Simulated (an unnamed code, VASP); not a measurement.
# One calculation of W, two programs

Contents of INCAR:

```
SYSTEM = W
  PREC = Accurate
  ENCUT = 520
  EDIFF = 1E-7
  ISMEAR = 0
  SIGMA = 0.15
  LREAL = .False.
  LASPH = .True.
  NELM = 60
  ALGO = Fast
  ISIF = 2
  LWAVE = .False.
  LCHARG = .True.
  GGA = PS
  LELF = .True.
  LVHAR = .True.
  NBANDS = 13
```

File KPOINTS:

```
regular mesh
0
Gamma
  26 26 26
  0 0 0
```

POSCAR

```
W
1.0
   -1.6244955426      1.6244955426      1.5535224363
    1.6244955426     -1.6244955426      1.5535224363
    1.6244955426      1.6244955426     -1.5535224363
W
1
Direct
    0.0000000000      0.0000000000      0.0000000000
```

Input for the unnamed code:

```yaml
crystal:
  lattice:
    - [-1.6244955426, 1.6244955426, 1.5535224363]
    - [1.6244955426, -1.6244955426, 1.5535224363]
    - [1.6244955426, 1.6244955426, -1.5535224363]
  atoms:
    - { symbol: W, position: [0.0, 0.0, 0.0] }
basis:
  ecutwfc: 420
kpoints:
  mp_grid: { grid: [26, 26, 26] }
hamiltonian:
  xc: pbesol
scf:
  occupations: { method: gaussian, width: 0.15 }
output:
  forces: true
  stress: true
  eigenvalues: true
```

Change from the starting cell: strain +0.030 along x and y, -0.015 along z, atoms carried along.

Alike in both runs: task single point; functional PBEsol; k mesh 26 × 26 × 26; occupations gaussian, width 0.15 eV; no spin polarisation.

```csv
,VASP,unnamed code
version,VASP 6.6.1,unnamed code
potentials or method,"VASP PAW PBE potentials, release 64 (W_sv)","scalar-relativistic, plane waves, PAW"
plane-wave cutoff (eV),520,420
valence electrons in the cell,14,14
```

VASP gave:

| Property | Result |
| --- | --- |
| gap on the k mesh at the Fermi level (eV) | none |
| pressure (GPa) | -12.3 |
| traceless stress, the component that is largest in VASP (GPa) | 9.05 |

**Question.** Which values does the unnamed code return?

**Answer.** gap on the k mesh at the Fermi level (eV): none; pressure (GPa): -12.7; traceless stress, the component that is largest in VASP (GPa): 9.05.

VASP's potentials were made for PBE, not for PBEsol. A gap of «none» marks a metal or a gap that the smearing closes.

Spin-orbit coupling is off throughout.

Cost of the runs:

- unnamed code: 17 s of wall time on 2 threads of an Intel Xeon at 2.5 GHz (Skylake/Cascade Lake), started by `dft run input.yaml --threads 2 --pin off --max-ram 5120MiB --backend cpu --events-out ev --progress --plain --runs-dir out`.

Each time is that of a single run on a shared host, so it is rough. A time includes anything else that the run computed. The unnamed code was a development build.
